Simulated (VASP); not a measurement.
Ti3Sb4:

```
CELL_PARAMETERS angstrom
5.58083 0.00000 0.00000
0.00000 5.58083 0.00000
0.00000 0.00000 5.58083
ATOMIC_POSITIONS crystal
Ti 0.00000 0.50000 0.50000
Ti 0.50000 0.00000 0.50000
Ti 0.50000 0.50000 0.00000
Sb 0.50000 0.00000 0.00000
Sb 0.00000 0.50000 0.00000
Sb 0.00000 0.00000 0.50000
Sb 0.50000 0.50000 0.50000
```

The cell was generated, and may not be a known phase.

```yaml
Program: VASP 6.6.1
Task: relaxation of cell and atoms
Functional: PBE
Potentials_or_basis: VASP PAW PBE potentials, release 64 (Ti_sv, Sb)
Cutoff: 600 eV
k_mesh: 4 × 4 × 4
Occupations: gaussian, width 0.1 eV
Spin: no spin polarisation
```

At the start: pressure -1.6 GPa; volume 24.83 Å³/atom.

Problem. How do energy, volume and symmetry change on relaxing?

Solution. Over 3 steps the energy falls by 2.9 meV/atom and the volume is 24.28 Å³/atom (-2.2 %); space group Pm-3m (No. 221, to 0.1 Å) before and after.

The path:
| step | energy change (eV) | largest force (eV/Å) | pressure (GPa) | volume (Å³) |
| --- | --- | --- | --- | --- |
| 1 | 0.0000 | 0.0000 | -1.63 | 173.82 |
| 2 | -0.0119 | 0.0000 | 1.12 | 167.53 |
| 3 | -0.0202 | 0.0000 | 0.00 | 169.94 |

Final structure:
```cif
data_structure
_symmetry_space_group_name_H-M 'P 1'
_symmetry_Int_Tables_number 1
_cell_length_a 5.5390
_cell_length_b 5.5390
_cell_length_c 5.5390
_cell_angle_alpha 90.000
_cell_angle_beta 90.000
_cell_angle_gamma 90.000
_cell_volume 169.94
loop_
_atom_site_label
_atom_site_type_symbol
_atom_site_fract_x
_atom_site_fract_y
_atom_site_fract_z
_atom_site_occupancy
Ti1 Ti 0.00000 0.50000 0.50000 1
Ti2 Ti 0.50000 0.00000 0.50000 1
Ti3 Ti 0.50000 0.50000 0.00000 1
Sb1 Sb 0.50000 0.00000 0.00000 1
Sb2 Sb 0.00000 0.50000 0.00000 1
Sb3 Sb 0.00000 0.00000 0.50000 1
Sb4 Sb 0.50000 0.50000 0.50000 1
```

Run time: the PBE cell relaxation behind this (7 atoms in its input) took 3.9 min on one MPI rank of Intel Xeon 8481C. The command was `mpirun -np 1 vasp_std > vasp.out`. The host was shared with other jobs, which can slow a run.
